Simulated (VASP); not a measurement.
# GaN in VASP: single point with PBEsol

Aim: the single point of GaN with PBEsol.

Program: VASP 6.6.1. These are calculated values, not measurements. Logs are shortened: lines on timing, memory, paths and dates and some standing lists are left out, and cuts for length are marked.

### Step 1. The cell of the first run

The cell holds a slab with vacuum, 2 atoms: a = 3.180 Å, b = 3.180 Å, c = 21.400 Å, α = 90.00°, β = 90.00°, γ = 120.00°.

### Step 2. Single point, PBEsol, non-collinear spin, zero start, spin-orbit coupling

INCAR

```
PREC = Accurate ; ENCUT = 520
EDIFF = 1E-6 ; ISMEAR = 0
SIGMA = 0.04 ; LREAL = F
LASPH = T ; NELM = 200
ALGO = Normal ; ISIF = 2
LWAVE = F ; LCHARG = T
MAGMOM = 0 0 0 0 0 0 ; LORBIT = 11
LSORBIT = T ; GGA_COMPAT = F
LORBMOM = T ; LDIPOL = T
IDIPOL = 3 ; DIPOL = 0.5 0.5 0.647
GGA = PS ; LVHAR = T
LVACPOTAV = T ; NBANDS = 30
NELMDL = -8
```

KPOINTS

```
Automatic mesh
0
Gamma
  12 12 1
```

POSCAR

```
GaN
1.0
    3.1800181593      0.0000000000      0.0000000000
   -1.5900090797      2.7539765105      0.0000000000
    0.0000000000      0.0000000000     21.4000000000
Ga N
1 1
Direct
    0.3333333333      0.6666666667      0.6460413664
    0.0000000000      0.0000000000      0.6473504663
```

Potentials or basis: VASP PAW PBE potentials, release 64 (Ga_d, N).

Command:

```
cat potpaw_PBE.64/Ga_d/POTCAR potpaw_PBE.64/N/POTCAR > POTCAR
mpirun -np 1 vasp_ncl > vasp.out
```

OUTCAR:

```text
PREC = Accurate
   ENCUT = 520
   EDIFF = 1E-6
   ISMEAR = 0
   LREAL = F
   LASPH = T
   NELM = 200
   ISIF = 2
   LORBIT = 11
   LSORBIT = T
   GGA = PS
   NELMDL = -8

 ion  position               nearest neighbor table
   1  0.333  0.667  0.646-   2 1.84   2 1.84   2 1.84
   2  0.000  0.000  0.647-   1 1.84   1 1.84   1 1.84

  LATTYP: Found a hexagonal cell.
 ALAT       =     3.1800181593
 C/A-ratio  =     6.7295213197

  Lattice vectors:

 A1 = (   3.1800181593,   0.0000000000,   0.0000000000)
 A2 = (  -1.5900090797,   2.7539765105,   0.0000000000)
 A3 = (   0.0000000000,   0.0000000000,  21.4000000000)

Analysis of symmetry for initial positions (statically):
=====================================================================
 Subroutine PRICEL returns:
 Original cell was already a primitive cell.

 Routine SETGRP: Setting up the symmetry group for a
 hexagonal supercell.

 Subroutine GETGRP returns: Found  6 space group operations
 (whereof  6 operations were pure point group operations)
 out of a pool of 24 trial point group operations.

The static configuration has the point symmetry C_3v.

Analysis of symmetry for dynamics (positions and initial velocities):
=====================================================================
 Subroutine PRICEL returns:
 Original cell was already a primitive cell.

 Routine SETGRP: Setting up the symmetry group for a
 hexagonal supercell.

 Subroutine GETGRP returns: Found  6 space group operations
 (whereof  6 operations were pure point group operations)
 out of a pool of 24 trial point group operations.

The dynamic configuration has the point symmetry C_3v.

Analysis of structural, dynamic, and magnetic symmetry:
=====================================================================
 Subroutine PRICEL returns:
 Original cell was already a primitive cell.

 Routine SETGRP: Setting up the symmetry group for a
 hexagonal supercell.

 Subroutine GETGRP returns: Found  6 space group operations
 (whereof  6 operations were pure point group operations)
 out of a pool of 24 trial point group operations.

The overall configuration has the point symmetry C_3v.

 Subroutine INISYM returns: Found  6 space group operations
 (whereof  6 operations are pure point group operations),
 and found     1 'primitive' translations

----------------------------------------------------------------------------------------

                                     Primitive cell

  volume of cell :     187.4147

  direct lattice vectors                    reciprocal lattice vectors
     3.180018159  0.000000000  0.000000000     0.314463613  0.181555652  0.000000000
    -1.590009080  2.753976510  0.000000000     0.000000000  0.363111303  0.000000000
     0.000000000  0.000000000 21.400000000     0.000000000  0.000000000  0.046728972

  length of vectors
     3.180018159  3.180018159 21.400000000     0.363111303  0.363111303  0.046728972

  position of ions in fractional coordinates (direct lattice)
     0.333333333  0.666666667  0.646041366
     0.000000000  0.000000000  0.647350466

  ion indices of the primitive-cell ions
   primitive index   ion index
                 1           1
                 2           2

----------------------------------------------------------------------------------------

 KPOINTS: Automatic mesh

Automatic generation of k-mesh.
 Grid dimensions read from file:
 generate k-points for:   12   12    1

 Generating k-lattice:

  Cartesian coordinates                     Fractional coordinates (reciprocal lattice)
     0.026205301  0.015129638  0.000000000     0.083333333  0.000000000  0.000000000
     0.000000000  0.030259275  0.000000000     0.000000000  0.083333333  0.000000000
     0.000000000  0.000000000  0.046728972     0.000000000  0.000000000  1.000000000

  Length of vectors
[... 91 lines left out ...]

 number of electron      18.0000000 magnetization       0.0000000      0.0000000      0.0000000

 number of electron      18.0000002 magnetization      -0.0000000      0.0000000      0.0000000

 number of electron      18.0000002 magnetization      -0.0000000      0.0000000     -0.0000000

 dipolmoment           0.000000      0.000000      0.008110 electrons x Angstroem

 Free energy of the ion-electron system (eV)
  ---------------------------------------------------
  ext. energy  EPLUGINS =         0.00000000
  ---------------------------------------------------
  free energy    TOTEN  =       -12.25957336 eV

  energy without entropy =      -12.25957336  energy(sigma->0) =      -12.25957336

 E-fermi :  -3.9447     XC(G=0):  -2.0850

 val. band max:       -4.1427806666   @ k =   0.3333   0.3333   0.0000
 cond. band min:      -1.7970243157   @ k =   0.0000   0.0000   0.0000
 fundamental gap:      2.3457563509
 Fermi energy:        -3.9447146777

 k-point     1 :       0.0000    0.0000    0.0000
  band No.  band energies     occupation
      1     -19.5190      1.00000
      2     -19.5190      1.00000
      3     -17.6813      1.00000
      4     -17.6813      1.00000
      5     -17.3058      1.00000
      6     -17.3058      1.00000
[... 781 lines left out ...]
     29       4.7950      0.00000
     30       4.8165      0.00000

 [... further k-points ...]
[... 5 lines left out ...]
  --------------------------------------------------------------------------------------
  -------------------------------------------------------------------------------------
  Total       -0.0286074     -0.0286074     -0.0151729      0.0000000      0.0000000      0.0000000
  in kB       -0.2445598     -0.2445598     -0.1297107      0.0000000      0.0000000      0.0000000
  external PRESSURE =      -0.2062768 kB  Pullay stress =       0.0000000 kB

 VOLUME and BASIS-vectors are now :
 -----------------------------------------------------------------------------
  energy-cutoff  :      520.00
  volume of cell :      187.41
      direct lattice vectors                 reciprocal lattice vectors
     3.180018159  0.000000000  0.000000000     0.314463613  0.181555652  0.000000000
    -1.590009080  2.753976510  0.000000000     0.000000000  0.363111303  0.000000000
     0.000000000  0.000000000 21.400000000     0.000000000  0.000000000  0.046728972

 POSITION                                       TOTAL-FORCE (eV/Angst)
 -----------------------------------------------------------------------------------
     -0.00000      1.83598     13.82529         0.000000      0.000000      0.106441
      0.00000      0.00000     13.85330         0.000000     -0.000000     -0.106441
 -----------------------------------------------------------------------------------
    total drift:                               -0.000006      0.000003     -0.000010

  FREE ENERGIE OF THE ION-ELECTRON SYSTEM (eV)
  ---------------------------------------------------
  free  energy   TOTEN  =       -12.2595733602 eV

  energy  without entropy=      -12.2595733602  energy(sigma->0) =      -12.25957336

 vacuum level on the upper side and lower side of the slab         1.327         1.159

 orbital moment (x)

 # of ion     p       d       tot
 ----------------------------------------
  1         0.000  -0.000  -0.000
  2         0.000   0.000   0.000
 ----------------------------------------
            0.000  -0.000  -0.000

 orbital moment (y)

 # of ion     p       d       tot
 ----------------------------------------
  1        -0.000   0.000   0.000
  2        -0.000   0.000  -0.000
 ----------------------------------------
           -0.000   0.000   0.000

 orbital moment (z)

 # of ion     p       d       tot
 ----------------------------------------
  1        -0.000  -0.000  -0.000
  2        -0.000   0.000  -0.000
 ----------------------------------------
           -0.000  -0.000  -0.000

 Spin-Orbit-Coupling matrix elements

 Ion:    1  E_soc:     -0.0114097
 l=   1
     0.0000000    -0.0009931    -0.0011804
    -0.0009931     0.0000000    -0.0009931
    -0.0011804    -0.0009931     0.0000000
 l=   2
     0.0000000    -0.0001650     0.0000000    -0.0001650    -0.0006793
    -0.0001650     0.0000000    -0.0005195    -0.0001603    -0.0001650
     0.0000000    -0.0005195     0.0000000    -0.0005195     0.0000000
    -0.0001650    -0.0001603    -0.0005195     0.0000000    -0.0001650
    -0.0006793    -0.0001650     0.0000000    -0.0001650     0.0000000
 l=   3
     0.0000000     0.0000000     0.0000000     0.0000000     0.0000000     0.0000000     0.0000000
     0.0000000     0.0000000     0.0000000     0.0000000     0.0000000     0.0000000     0.0000000
     0.0000000     0.0000000     0.0000000     0.0000000     0.0000000     0.0000000     0.0000000
     0.0000000     0.0000000     0.0000000     0.0000000     0.0000000     0.0000000     0.0000000
     0.0000000     0.0000000     0.0000000     0.0000000     0.0000000     0.0000000     0.0000000
     0.0000000     0.0000000     0.0000000     0.0000000     0.0000000     0.0000000     0.0000000
     0.0000000     0.0000000     0.0000000     0.0000000     0.0000000     0.0000000     0.0000000

 Ion:    2  E_soc:     -0.0001072
 l=   1
     0.0000000    -0.0000189    -0.0000157
    -0.0000189     0.0000000    -0.0000189
    -0.0000157    -0.0000189     0.0000000
 l=   2
     0.0000000     0.0000000     0.0000000     0.0000000     0.0000000
     0.0000000     0.0000000     0.0000000     0.0000000     0.0000000
     0.0000000     0.0000000     0.0000000     0.0000000     0.0000000
     0.0000000     0.0000000     0.0000000     0.0000000     0.0000000
     0.0000000     0.0000000     0.0000000     0.0000000     0.0000000
 l=   3
     0.0000000     0.0000000     0.0000000     0.0000000     0.0000000     0.0000000     0.0000000
     0.0000000     0.0000000     0.0000000     0.0000000     0.0000000     0.0000000     0.0000000
     0.0000000     0.0000000     0.0000000     0.0000000     0.0000000     0.0000000     0.0000000
     0.0000000     0.0000000     0.0000000     0.0000000     0.0000000     0.0000000     0.0000000
     0.0000000     0.0000000     0.0000000     0.0000000     0.0000000     0.0000000     0.0000000
     0.0000000     0.0000000     0.0000000     0.0000000     0.0000000     0.0000000     0.0000000
     0.0000000     0.0000000     0.0000000     0.0000000     0.0000000     0.0000000     0.0000000

 total charge

# of ion       s       p       d       tot
------------------------------------------
    1        0.844   0.938  10.173  11.954
    2        1.213   2.519   0.000   3.732
--------------------------------------------------
tot          2.056   3.457  10.173  15.686

 magnetization (x)

# of ion       s       p       d       tot
------------------------------------------
    1       -0.000  -0.000   0.000  -0.000
    2        0.000   0.000   0.000   0.000
--------------------------------------------------
tot          0.000  -0.000   0.000  -0.000

 magnetization (y)

# of ion       s       p       d       tot
------------------------------------------
    1        0.000   0.000   0.000   0.000
    2        0.000   0.000   0.000   0.000
--------------------------------------------------
tot          0.000   0.000   0.000   0.000

 magnetization (z)

# of ion       s       p       d       tot
------------------------------------------
    1        0.000  -0.000   0.000  -0.000
    2       -0.000   0.000   0.000  -0.000
--------------------------------------------------
tot         -0.000  -0.000   0.000  -0.000
```

It took 18 min on 1 thread of Oxide Virtual Turin-like, shared host; peak memory 0.73 GiB.

Results:

```yaml
Free_energy: -12.2596 eV
Largest_force: 0.106 eV/Å
Net_moment: 0.00 μB per cell
Valence_electrons_inside_the_program's_atomic_spheres: Ga 11.95; N 3.73
```

Forces in eV/Å, atoms in the order of the input:
```
Ga   0.000  0.000  0.106
N    0.000  0.000 -0.106
```

Moments on the atoms (μB; x, y, z):
```
Ga  0.00 0.00 0.00
N   0.00 0.00 0.00
```

Caveat: the PAW data sets were made with another functional, which shifts forces and pressure a little.
